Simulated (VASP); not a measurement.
# NaF (Fm-3m) in VASP: single point with PBE0

Aim: the single point of NaF with PBE0.

Program: VASP 6.6.1. These are calculated values, not measurements. Logs are shortened: lines on timing, memory, paths and dates and some standing lists are left out, and cuts for length are marked.

### Step 1. The cell of the first run

Symmetry: Fm-3m, No. 225, cubic system. The conventional cell has a = 5.159 Å, b = 5.159 Å, c = 5.159 Å, α = 90.00°, β = 90.00°, γ = 90.00°. Within 3.4 Å of Na (site symmetry m-3m) lie 6 F at 2.58 Å. F (site symmetry m-3m) has 6 Na at 2.58 Å within 3.4 Å.

### Step 2. Single point, PBE0

File POSCAR:

```
NaF
1.0
    0.0000000000      2.5795300000      2.5795300000
    2.5795300000      0.0000000000      2.5795300000
    2.5795300000      2.5795300000      0.0000000000
Na F
1 1
Direct
    0.0000000000      0.0000000000      0.0000000000
    0.5000000000      0.5000000000      0.5000000000
```

File INCAR.step1:

```
PREC = Accurate ; ENCUT = 520
EDIFF = 1E-5 ; ISMEAR = -1
SIGMA = 0.1 ; LREAL = False
LASPH = True ; NELM = 120
ALGO = Normal ; ISIF = 2
LWAVE = True ; GGA = PE
NBANDS = 14 ; GGA_COMPAT = False
```

File INCAR.step2:

```
PREC = Accurate ; ENCUT = 520
EDIFF = 1E-6 ; ISMEAR = -1
SIGMA = 0.1 ; LREAL = False
LASPH = True ; NELM = 120
ALGO = Normal ; ISIF = 2
LWAVE = False ; LCHARG = True
GGA = PE ; LHFCALC = True
AEXX = 0.25 ; PRECFOCK = Normal
LELF = True ; LVHAR = True
ISTART = 1 ; NBANDS = 14
GGA_COMPAT = False
```

File KPOINTS:

```
Automatic mesh
0
Gamma
  4 4 4
```

Potentials or basis: VASP PAW PBE potentials, release 64 (Na_pv, F).

On the command line:

```bash
> cat potpaw_PBE.64/Na_pv/POTCAR potpaw_PBE.64/F/POTCAR > POTCAR
> cp INCAR.step1 INCAR
> mpirun -np 1 vasp_std > vasp.out
> cp INCAR.step2 INCAR
> mpirun -np 1 vasp_std > vasp.out
```

OUTCAR:

```text
PREC = Accurate
   ENCUT = 520
   EDIFF = 1E-6
   ISMEAR = -1
   LREAL = False
   LASPH = True
   NELM = 120
   ISIF = 2
   GGA = PE
   LHFCALC = True
   AEXX = 0.25
   PRECFOCK = Normal
   ISTART = 1

 ion  position               nearest neighbor table
   1  0.000  0.000  0.000-
   2  0.500  0.500  0.500-

  LATTYP: Found a face centered cubic cell.
 ALAT       =     5.1590600000

  Lattice vectors:

 A1 = (   0.0000000000,   2.5795300000,   2.5795300000)
 A2 = (   2.5795300000,   0.0000000000,   2.5795300000)
 A3 = (   2.5795300000,   2.5795300000,   0.0000000000)

Analysis of symmetry for initial positions (statically):
=====================================================================
 Subroutine PRICEL returns:
 Original cell was already a primitive cell.

 Routine SETGRP: Setting up the symmetry group for a
 face centered cubic supercell.

 Subroutine GETGRP returns: Found 48 space group operations
 (whereof 48 operations were pure point group operations)
 out of a pool of 48 trial point group operations.

The static configuration has the point symmetry O_h .

Analysis of symmetry for dynamics (positions and initial velocities):
=====================================================================
 Subroutine PRICEL returns:
 Original cell was already a primitive cell.

 Routine SETGRP: Setting up the symmetry group for a
 face centered cubic supercell.

 Subroutine GETGRP returns: Found 48 space group operations
 (whereof 48 operations were pure point group operations)
 out of a pool of 48 trial point group operations.

The dynamic configuration has the point symmetry O_h .

 Subroutine INISYM returns: Found 48 space group operations
 (whereof 48 operations are pure point group operations),
 and found     1 'primitive' translations

----------------------------------------------------------------------------------------

                                     Primitive cell

  volume of cell :      34.3283

  direct lattice vectors                    reciprocal lattice vectors
     0.000000000  2.579530000  2.579530000    -0.193833760  0.193833760  0.193833760
     2.579530000  0.000000000  2.579530000     0.193833760 -0.193833760  0.193833760
     2.579530000  2.579530000  0.000000000     0.193833760  0.193833760 -0.193833760

  length of vectors
     3.648006311  3.648006311  3.648006311     0.335729921  0.335729921  0.335729921

  position of ions in fractional coordinates (direct lattice)
     0.000000000  0.000000000  0.000000000
     0.500000000  0.500000000  0.500000000

  ion indices of the primitive-cell ions
   primitive index   ion index
                 1           1
                 2           2

----------------------------------------------------------------------------------------

 KPOINTS: Automatic mesh

Automatic generation of k-mesh.
 Grid dimensions read from file:
 generate k-points for:    4    4    4

 Generating k-lattice:

  Cartesian coordinates                     Fractional coordinates (reciprocal lattice)
    -0.048458440  0.048458440  0.048458440     0.250000000  0.000000000  0.000000000
     0.048458440 -0.048458440  0.048458440     0.000000000  0.250000000  0.000000000
     0.048458440  0.048458440 -0.048458440     0.000000000  0.000000000  0.250000000

  Length of vectors
     0.083932480  0.083932480  0.083932480

  Shift w.r.t. Gamma in fractional coordinates (k-lattice)
     0.000000000  0.000000000  0.000000000

 Subroutine IBZKPT returns following result:
 ===========================================

 Found      8 irreducible k-points:

 Following reciprocal coordinates:
            Coordinates               Weight
  0.000000  0.000000  0.000000      1.000000
  0.250000  0.000000  0.000000      8.000000
  0.500000  0.000000  0.000000      4.000000
  0.250000  0.250000  0.000000      6.000000
  0.500000  0.250000  0.000000     24.000000
 -0.250000  0.250000  0.000000     12.000000
  0.500000  0.500000  0.000000      3.000000
 -0.250000  0.500000  0.250000      6.000000
   k-points           NKPTS =      8   k-points in BZ     NKDIM =     64   number of bands    NBANDS=     14
   number of dos      NEDOS =    301   number of ions     NIONS =      2
   total plane-waves  NPLWV =  21952
   dimension x,y,z NGX =    28 NGY =   28 NGZ =   28
   dimension x,y,z NGXF=    56 NGYF=   56 NGZF=   56
   ions per type =               1   1
   NGX,Y,Z   is equivalent  to a cutoff of  12.76, 12.76, 12.76 a.u.
   NGXF,Y,Z  is equivalent  to a cutoff of  25.52, 25.52, 25.52 a.u.
 SYSTEM =  unknown system
   PREC   = accura    normal or accurate (medium, high low for compatibility)
   ISTART =      1    job   : 0-new  1-cont  2-samecut
   ICHARG =      0    charge: 1-file 2-atom 10-const
   ISPIN  =      1    spin polarized calculation?
   LNONCOLLINEAR =      F non collinear calculations
   LSORBIT =      F    spin-orbit coupling
   LASPH  =      T    aspherical Exc in radial PAW
   ENCUT  =  520.0 eV  38.22 Ry    6.18 a.u.   6.78  6.78  6.78*2*pi/ulx,y,z
   NELM   =    120;   NELMIN=  2; NELMDL=  0     # of ELM steps
   EDIFF  = 0.1E-05   stopping-criterion for ELM
   LREAL  =      F    real-space projection
   EDIFFG = 0.1E-04   stopping-criterion for IOM
   NSW    =      0    number of steps for IOM
   IBRION =     -1    ionic relax: 0-MD 1-quasi-New 2-CG
   NFREE  =      0    steps in history (QN), initial steepest desc. (CG)
   ISIF   =      2    stress and relaxation
   ISYM   =      3    0-nonsym 1-usesym 2-fastsym
   POTIM  = 0.5000    time-step for ionic-motion
   TEBEG  =    0.0;   TEEND  =   0.0 temperature during run
   PSTRESS=    0.0 pullay stress
   NELECT =      14.0000    total number of electrons
   NUPDOWN=      -1.0000    fix difference up-down
   EMIN   =  10.00;   EMAX   =-10.00  energy-range for DOS
   EFERMI =   0.00;   METHOD = LEGACY
   ISMEAR =    -1;   SIGMA  =   0.10  broadening in eV -4-tet -1-fermi 0-gaus
   EFERMI_NEDOS =   21; number of points for ismear=-14 and -15
   IALGO  =     38    algorithm
   IMIX   =      1    mixing-type and parameters
     AMIX     =   0.40;   BMIX     =  1.00
     AMIX_MAG =   1.60;   BMIX_MAG =  1.00
  volume/ion in A,a.u.               =      17.16       115.83
  Fermi-wavevector in a.u.,A,eV,Ry     =   1.214042  2.294206 20.053589  1.473897
  Thomas-Fermi vector in A             =   2.349474
   LORBIT       =      0    0 simple, 1 ext, 2 COOP (PROOUT), +10 PAW based schemes
   GGA     = PE    functional components
   LHFCALC =     T    Hartree Fock is set to
   PRECFOCK=normal    Normal, Fast or Accurate (Low or Medium for compatibility)
   ENCUT4O =  -1.0   cutoff for four orbital integrals eV
   NKREDX  =     1    reduce k-point grid by
   NKREDY  =     1    reduce k-point grid by
   NKREDZ  =     1    reduce k-point grid by
   AEXX    =    0.2500 exact exchange contribution
   HFSCREEN=    0.0000 screening length (either q_TF or 0.3 A-1)
   HFSCREENC=   0.0000 screening length for correlation (either q_TF or 0.3 A-1)
   ENCUTFOCK=  -1.0 apply spherical cutoff to Coloumb kernel
   IVDW    =     0    specifies the selected vdW correction
   LEPSILON=     F    determine dielectric tensor
   LRPA    =     F    only Hartree local field effects (RPA)
 non-spin polarized calculation
  energy-cutoff  :      520.00
  volume of cell :       34.33
 maximum number of plane-waves:       941
  NGX = 24; NGY = 24; NGZ = 24

 number of electron      14.0000008 magnetization

 Free energy of the ion-electron system (eV)
  ---------------------------------------------------
  ext. energy  EPLUGINS =         0.00000000
  ---------------------------------------------------
  free energy    TOTEN  =       -10.55928678 eV

  energy without entropy =      -10.55928678  energy(sigma->0) =      -10.55928678

 E-fermi :  -2.7595     XC(G=0):  -5.9985

 val. band max:       -5.1643088077   @ k =   0.0000   0.0000   0.0000
 cond. band min:       2.4831945857   @ k =   0.0000   0.0000   0.0000
 fundamental gap:      7.6475033934
 Fermi energy:        -2.7594882991

 k-point     1 :       0.0000    0.0000    0.0000
  band No.  band energies     occupation
      1     -26.6973      2.00000
      2     -26.6973      2.00000
      3     -26.6973      2.00000
      4     -25.4866      2.00000
      5      -5.1643      2.00000
      6      -5.1643      2.00000
      7      -5.1643      2.00000
      8       2.4832      0.00000
      9      14.4825      0.00000
     10      14.4825      0.00000
     11      14.4825      0.00000
     12      16.4780      0.00000
     13      18.7812      0.00000
     14      18.7812      0.00000

 k-point     2 :       0.2500    0.0000    0.0000
  band No.  band energies     occupation
      1     -26.7689      2.00000
      2     -26.6993      2.00000
      3     -26.6993      2.00000
      4     -25.3839      2.00000
      5      -5.7298      2.00000
      6      -5.2365      2.00000
      7      -5.2365      2.00000
      8       4.0111      0.00000
      9      10.7844      0.00000
     10      14.7788      0.00000
     11      14.7788      0.00000
     12      17.2373      0.00000
     13      17.2373      0.00000
     14      17.7211      0.00000

 k-point     3 :       0.5000    0.0000    0.0000
  band No.  band energies     occupation
      1     -26.8311      2.00000
      2     -26.7014      2.00000
      3     -26.7014      2.00000
      4     -25.2904      2.00000
      5      -6.1891      2.00000
      6      -5.3075      2.00000
      7      -5.3075      2.00000
      8       6.6365      0.00000
      9       7.7370      0.00000
     10      14.6826      0.00000
     11      14.6826      0.00000
     12      17.2765      0.00000
     13      17.3076      0.00000
     14      17.3076      0.00000

 k-point     4 :       0.2500    0.2500    0.0000
  band No.  band energies     occupation
      1     -26.7507      2.00000
      2     -26.7050      2.00000
      3     -26.7050      2.00000
      4     -25.3906      2.00000
      5      -5.7271      2.00000
      6      -5.3105      2.00000
      7      -5.3105      2.00000
      8       4.4747      0.00000
      9      11.1099      0.00000
     10      13.6153      0.00000
     11      14.1189      0.00000
     12      14.1189      0.00000
     13      19.3692      0.00000
     14      20.1028      0.00000

 k-point     5 :       0.5000    0.2500    0.0000
  band No.  band energies     occupation
      1     -26.7782      2.00000
      2     -26.7145      2.00000
      3     -26.7071      2.00000
      4     -25.3344      2.00000
      5      -5.9751      2.00000
      6      -5.5329      2.00000
      7      -5.3790      2.00000
      8       6.9779      0.00000
      9       8.8988      0.00000
     10      11.4411      0.00000
     11      14.1785      0.00000
     12      14.4460      0.00000
     13      19.7087      0.00000
     14      20.3049      0.00000

 k-point     6 :      -0.2500    0.2500    0.0000
  band No.  band energies     occupation
      1     -26.7904      2.00000
      2     -26.7148      2.00000
      3     -26.7014      2.00000
      4     -25.3273      2.00000
      5      -5.9209      2.00000
      6      -5.5364      2.00000
      7      -5.3064      2.00000
      8       5.9810      0.00000
      9       9.6215      0.00000
     10      11.6514      0.00000
     11      14.8758      0.00000
     12      16.1822      0.00000
     13      17.3133      0.00000
     14      20.3828      0.00000

 k-point     7 :       0.5000    0.5000    0.0000
  band No.  band energies     occupation
      1     -26.7366      2.00000
      2     -26.7128      2.00000
      3     -26.7128      2.00000
      4     -25.3818      2.00000
      5      -6.0267      2.00000
      6      -5.4490      2.00000
      7      -5.4490      2.00000
      8       8.5069      0.00000
      9       8.5799      0.00000
     10       9.7084      0.00000
     11      13.9675      0.00000
     12      13.9675      0.00000
     13      17.3370      0.00000
     14      22.7669      0.00000

 k-point     8 :      -0.2500    0.5000    0.2500
  band No.  band energies     occupation
      1     -26.7439      2.00000
      2     -26.7246      2.00000
      3     -26.7246      2.00000
      4     -25.3417      2.00000
      5      -5.7491      2.00000
      6      -5.7491      2.00000
      7      -5.5267      2.00000
      8       8.9024      0.00000
      9       8.9024      0.00000
     10       9.8267      0.00000
     11      11.4563      0.00000
     12      17.6876      0.00000
     13      17.6876      0.00000
     14      20.3392      0.00000

------------------------ aborting loop because EDIFF is reached ----------------------------------------

  FORCE on cell =-STRESS in cart. coord.  units (eV):
  Direction    XX          YY          ZZ          XY          YZ          ZX
  --------------------------------------------------------------------------------------
  -------------------------------------------------------------------------------------
  Total       -1.6705834     -1.6705834     -1.6705834      0.0000000      0.0000000      0.0000000
  in kB      -77.9699056    -77.9699056    -77.9699056      0.0000000      0.0000000      0.0000000
  external PRESSURE =     -77.9699056 kB  Pullay stress =       0.0000000 kB

 VOLUME and BASIS-vectors are now :
 -----------------------------------------------------------------------------
  energy-cutoff  :      520.00
  volume of cell :       34.33
      direct lattice vectors                 reciprocal lattice vectors
     0.000000000  2.579530000  2.579530000    -0.193833760  0.193833760  0.193833760
     2.579530000  0.000000000  2.579530000     0.193833760 -0.193833760  0.193833760
     2.579530000  2.579530000  0.000000000     0.193833760  0.193833760 -0.193833760

 POSITION                                       TOTAL-FORCE (eV/Angst)
 -----------------------------------------------------------------------------------
      0.00000      0.00000      0.00000         0.000000     -0.000000      0.000000
      2.57953      2.57953      2.57953         0.000000      0.000000     -0.000000
 -----------------------------------------------------------------------------------
    total drift:                               -0.000000     -0.000000     -0.000000

  FREE ENERGIE OF THE ION-ELECTRON SYSTEM (eV)
  ---------------------------------------------------
  free  energy   TOTEN  =       -10.5592867788 eV

  energy  without entropy=      -10.5592867788  energy(sigma->0) =      -10.55928678
```

Run time: 3.3 min. Hardware: 1 thread of Intel Xeon 8481C, shared host; peak memory 0.16 GiB.

Results:

- Free energy: -10.5593 eV
- Pressure: -7.8 GPa
- Band gap on the k mesh: 7.65 eV

Caveat: the k points lie up to 0.53 Å⁻¹ apart; the PAW data sets were made with another functional, which shifts forces and pressure a little.
